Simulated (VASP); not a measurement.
Write the native input for VASP 6.6.1 that does the following.

```
Task                   : single point
Functional             : PBE
Potentials or basis    : VASP PAW PBE potentials, release 64 (In_d, P)
Cutoff                 : 520 eV
k mesh                 : 6 × 4 × 4
Occupations            : gaussian, width 0.1 eV
Spin                   : no spin polarisation
Dipole correction      : no
Further INCAR settings : ALGO = Normal; EDIFF = 1e-06; NBANDS = 26
```

The structure of InP lies in POSCAR:

```
InP
1.0
    3.2321652308      0.0000000000      0.0000000000
    0.0000000000      5.4198997325      0.0000000000
    0.0000000000      0.0000000000      5.6041939851
In P
2 2
Direct
    0.2500000000      0.5000000000      0.2642122659
    0.7500000000      0.5000000000      0.7357877341
    0.7500000000      0.0000000000      0.8671745821
    0.2500000000      0.0000000000      0.1328254179
```

The input as run:

INCAR

```
  ALGO = Normal
  EDIFF = 1E-6
  ENCUT = 520
  GGA = PE
  ISIF = 2
  ISMEAR = 0
  LASPH = True
  LCHARG = False
  LREAL = False
  LWAVE = False
  NBANDS = 26
  NELM = 60
  PREC = Accurate
  SIGMA = 0.1
```

KPOINTS

```
k-points
0
Gamma
  6 4 4
```

Potentials or basis: VASP PAW PBE potentials, release 64 (In_d, P).

The run is started by

```sh
$ cat potpaw_PBE.64/In_d/POTCAR potpaw_PBE.64/P/POTCAR > POTCAR
$ mpirun -np 1 vasp_std > vasp.out
```

Results of the run:

| Quantity | Value |
| --- | --- |
| Pressure | -0.1 GPa |
| Largest force | 0.098 eV/Å |
| Band gap on the k mesh | zero (bands 18 and 19 overlap by 2.21 eV) |

Caveat: spin-orbit coupling is left out, which moves the levels of the heavy elements.

Run time: 76 s on 1 thread of Oxide Virtual Turin-like Processor, with other jobs on the host, peak memory 0.2 GiB.
